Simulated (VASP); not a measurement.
The system is C.

```
C
1.0
     0.00000    1.54296    1.54296
     1.54296    0.00000    1.54296
     1.54296    1.54296    0.00000
C
1
Cartesian
  0.0000 0.0000 0.0000
```

Base run:

| Property | Result |
| --- | --- |
| Program | VASP 6.6.1 |
| Functional | PBEsol |
| Potentials or basis | VASP PAW PBE potentials, release 64 (C) |
| Cutoff | 520 eV |
| k mesh | 16 × 16 × 16 |
| Occupations | fermi-dirac, width 0.03 eV |
| Spin | no spin polarisation |

Its results: band gap on the k mesh zero (band 2 reaches 15.50 eV, above the bottom of band 3 at 4.02 eV); pressure -6.9 GPa.

Q: The run is repeated on the same cell with these changes: functional from PBEsol to r2SCAN; cutoff from 520 eV to 660 eV. What comes out?

A: Band gap on the k mesh zero (band 2 reaches 16.16 eV, above the bottom of band 3 at 3.90 eV); pressure 1.8 GPa.

Caveats: the PAW data sets were made with another functional, which shifts forces and pressure a little.

Wall time of the runs: PBEsol single point, 5 s on one MPI rank of Intel Xeon Platinum 8259CL (Skylake/Cascade Lake); r2SCAN single point, 22 s on one MPI rank of AMD EPYC 9R45 (Zen 5). This isn't a like-for-like benchmark. The hosts were shared, so the times are rough.
